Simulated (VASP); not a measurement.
Runs of VASP 6.6.1 on In2SiS. The structure is that of space group P-6m2 (No. 187), or close to it. The cells are those of the table. The cell was generated, and may not be a known phase.

```tsv
task	cell	k mesh	cutoff (eV)	gap on the mesh (eV)	pressure (GPa)
single point	a = 4.751, b = 4.751, c = 5.574 Å, angles 90.0, 90.0, 120.0°, 4 atoms	12 × 12 × 8	520	none	0.0
relaxation of cell and atoms	relaxed from a = 4.431, b = 4.431, c = 6.485 Å, angles 90.0, 90.0, 120.0°, 4 atoms	6 × 6 × 4	600	none	0.0
single point	a = 4.431, b = 4.431, c = 6.485 Å, angles 90.0, 90.0, 120.0°, 4 atoms	6 × 6 × 4	520	none	(a)
single point	a = 4.734, b = 4.734, c = 5.650 Å, angles 90.0, 90.0, 120.0°, 4 atoms	6 × 6 × 4	520	none	-0.2
```

Alike in all rows: level PBE; potentials or basis VASP PAW PBE potentials, release 64 (In_d, Si, S); no spin polarisation; smearing gaussian 0.1 eV.

Problem. Fill in the values left out.

Solution. (a) 4.3.

Caveats: spin-orbit coupling is left out, which moves the levels of the heavy elements; the stress differs along the axes, from -5 to 9 GPa (at least some runs).

A k mesh can miss the band edges, and the runs leave out spin-orbit coupling on In.

A gap of «none» marks levels without a gap at the run's occupations.

Wall-clock times with 4 atoms in the input: PBE single point (3 runs), 31 s to 1.9 min each; PBE cell relaxation, 3.9 min. They ran on one MPI rank of Intel Xeon 6975P-C (Granite Rapids). Launch command: `mpirun -np 1 vasp_std > vasp.out`. This isn't a like-for-like benchmark. The hosts were shared with other jobs, which can slow a run.
